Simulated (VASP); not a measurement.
BiB2As, 4 atoms in the cell. Symmetry: P-4m2, No. 115, tetragonal system. Conventional cell: a = 3.614 Å, b = 3.614 Å, c = 5.173 Å, α = 90.00°, β = 90.00°, γ = 90.00°. Within 2.8 Å of As (site symmetry -4m2) lie 4 B at 2.13 Å. Within 2.8 Å of B (site symmetry 2mm) lie 2 As at 2.13 Å and 2 Bi at 2.32 Å. Bi (site symmetry -4m2) has 4 B at 2.32 Å within 3.1 Å. 

| Property | Result |
| --- | --- |
| Program | VASP 6.6.1 |
| Task | single point |
| Functional | PBE |
| Potentials or basis | VASP PAW PBE potentials, release 64 (As, B, Bi_d) |
| Cutoff | 500 eV |
| k mesh | 4 × 4 × 4 |
| Occupations | gaussian, width 0.01 eV |
| Spin | no spin polarisation |
| Dipole correction | no |
| Further INCAR settings | ALGO = Normal; EDIFF = 1e-06; NBANDS = 21 |

Potentials or basis: VASP PAW PBE potentials, release 64 (As, B, Bi_d).

Run with:

```console
$ cat potpaw_PBE.64/As/POTCAR potpaw_PBE.64/B/POTCAR potpaw_PBE.64/Bi_d/POTCAR > POTCAR
$ mpirun -np 1 vasp_std > vasp.out
```

Hardware: 1 thread of Intel(R) Xeon(R) Processor (Emerald Rapids), with other jobs on the host.

Task: How long does it take, and how much memory?

Result: It took 22 s on 1 thread of Intel(R) Xeon(R) Processor (Emerald Rapids), with other jobs on the host, peak memory 0.19 GiB. Counts: scf iterations 13, k points 18.
